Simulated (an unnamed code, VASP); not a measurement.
SiC: VASP beside the unnamed code

File INCAR:

```
PREC = Accurate
ENCUT = 520
EDIFF = 1E-6
ISMEAR = 0
SIGMA = 0.05
LREAL = False
LASPH = True
NELM = 60
ALGO = Normal
ISIF = 2
LWAVE = False
LCHARG = False
NBANDS = 16
```

Contents of KPOINTS:

```
regular mesh
0
Gamma
  12 12 6
```

File POSCAR:

```
SiC
1.0
    3.1125233865      0.0000000000      0.0000000000
   -1.5562616933      2.6955243226      0.0000000000
    0.0000000000      0.0000000000      4.8362388379
Si C
2 2
Direct
    0.3333333333      0.6666666667      0.0046041256
    0.6666666667      0.3333333333      0.5046041256
    0.3333333333      0.6666666667      0.3654442382
    0.6666666667      0.3333333333      0.8654442382
```

Input for the unnamed code:

```yaml
crystal:
  lattice:
    - [3.1125233865, 0.0, 0.0]
    - [-1.5562616933, 2.6955243226, 0.0]
    - [0.0, 0.0, 4.8362388379]
  atoms:
    - { symbol: Si, position: [0.3333333333, 0.6666666667, 0.0046041256] }
    - { symbol: Si, position: [0.6666666667, 0.3333333333, 0.5046041256] }
    - { symbol: C, position: [0.3333333333, 0.6666666667, 0.3654442382] }
    - { symbol: C, position: [0.6666666667, 0.3333333333, 0.8654442382] }
basis:
  ecutwfc: 520.0
kpoints:
  mp_grid: { grid: [12, 12, 6] }
hamiltonian:
  xc: lda
  pseudopotentials: { kind: paw, paw: { folder: soft_1 } }
scf:
  occupations: { method: gaussian, width: 0.05 }
output:
  forces: true
  stress: true
  eigenvalues: true
```

Alike in both runs: task single point; functional LDA; k mesh 12 × 12 × 6; occupations gaussian, width 0.05 eV; no spin polarisation.

|  | VASP | unnamed code |
| --- | --- | --- |
| version | VASP 6.6.1 | unnamed code |
| potentials or method | VASP PAW LDA potentials, release 64 (Si, C), cutoff 520 eV | scalar-relativistic, plane waves, PAW |
| valence electrons in the cell | 16 | 16 |

```tsv
	VASP	unnamed code	unnamed code less VASP
gap on the k mesh at the Fermi level (eV)	1.88	1.90	+0.011
least direct gap on the mesh (eV)	3.26	3.27	+0.012
pressure (GPa)	3.9	3.5	-0.39
traceless stress, the component that is largest in VASP (GPa)	32.67	32.55	-0.117
rms of the force components (eV/Å)	1.543	1.543	-0.0001
```

LDA's correlation is that of Perdew and Zunger in VASP and of Perdew and Wang (1992) in the unnamed code. Atom by atom the forces differ by 0.000 eV/Å (rms over components).

How long it took:

- unnamed code: 9.7 s of wall time on 1 thread of an Arm Neoverse N1, started by `dft run input.yaml --threads 1 --pin off --max-ram 2048MiB --backend cpu --events-out ev --progress --plain --runs-dir out`.

Each time is that of a single run on a shared host, so it is rough. A run may also have computed things that aren't shown. The unnamed code was a development build. These times show the scale of the cost.
